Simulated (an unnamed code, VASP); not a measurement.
**PtBr: VASP beside the unnamed code**

```
CELL_PARAMETERS angstrom
3.85174 0.00000 0.00000
-1.92587 3.33571 0.00000
0.00000 0.00000 7.61550
ATOMIC_POSITIONS crystal
Pt 0.33333 0.66667 0.03206
Pt 0.66667 0.33333 0.53206
Br 0.33333 0.66667 0.35004
Br 0.66667 0.33333 0.85004
```

Alike in both runs: functional PBE; k mesh 12 × 12 × 8; occupations gaussian, width 0.1 eV; no spin polarisation.

The unnamed code relaxed the structure, and its values are those at the end. VASP's run is a single point on that final structure, the one shown.

```csv
,VASP,unnamed code
version,VASP 6.6.1,unnamed code
potentials or method,"VASP PAW PBE potentials, release 64 (Pt, Br)","scalar-relativistic, plane waves, PAW"
plane-wave cutoff (eV),520,420
valence electrons in the cell,34,50
```

VASP gave:

* gap on the k mesh at the Fermi level (eV): none
* pressure (GPa): 0.0
* rms of the force components (eV/Å): 0.010

Which values does the unnamed code return?

gap on the k mesh at the Fermi level (eV): none; pressure (GPa): 0.0; rms of the force components (eV/Å): 0.001.

A gap of «none» marks a metal or a gap that the smearing closes. The functional is the same, so the differences come from potentials, cutoffs and numerics. VASP's potentials hold 34 valence electrons a cell and the unnamed code's 50, so a difference there can come from the potentials and not from the codes.

Neither program's run includes spin-orbit coupling.

Run times:

- unnamed code: 89 s of wall time on 1 thread of an AMD EPYC 9B45 (Zen 5), started by `dft run input.yaml --threads 1 --pin off --max-ram 2560MiB --backend cpu --events-out ev --progress --plain --runs-dir out`.

Each run was timed once on a shared host, so it is rough. The unnamed code's time covers its whole relaxation, of 13 steps. The unnamed code was a development build.
